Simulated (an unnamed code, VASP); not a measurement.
One calculation of BiS, two programs

```
CELL_PARAMETERS angstrom
0.00000 2.97576 2.97576
2.97576 0.00000 2.97576
2.97576 2.97576 0.00000
ATOMIC_POSITIONS crystal
Bi 0.50000 0.50000 0.50000
S 0.00000 0.00000 0.00000
```

Alike in both runs: functional PBE; k mesh 12 × 12 × 12; occupations gaussian, width 0.1 eV; no spin polarisation.

The unnamed code relaxed the structure, and its values are those at the end. VASP's run is a single point on that final structure, the one shown.

|  | VASP | unnamed code |
| --- | --- | --- |
| version | VASP 6.6.1 | unnamed code |
| potentials or method | VASP PAW PBE potentials, release 64 (Bi_d, S), cutoff 520 eV | scalar-relativistic, plane waves, PAW |
| valence electrons in the cell | 21 | 21 |

The unnamed code gave:

- gap on the k mesh at the Fermi level (eV): none
- pressure (GPa): 0.0

Q: Estimate VASP's values.

A: gap on the k mesh at the Fermi level (eV): none; pressure (GPa): -0.1.

A gap of «none» marks a metal or a gap that the smearing closes.

Neither program's run includes spin-orbit coupling.

Run times:

|  | unnamed code | VASP |
| --- | --- | --- |
| wall time | 8 s | not given |
| run on | 1 thread | 1 core |
| processor | not recorded | Intel Xeon 8259CL |
| launch command | `dft run input.yaml --threads 1 --pin off --max-ram 1331MiB --backend cpu --events-out ev --progress --plain --runs-dir out` | `mpirun -np 1 vasp_std > vasp.out` |

Each run was timed once on a host shared with other jobs, which can slow it. The unnamed code's time covers its whole relaxation, of 2 steps. The unnamed code was a development build. These times show the scale of the cost.
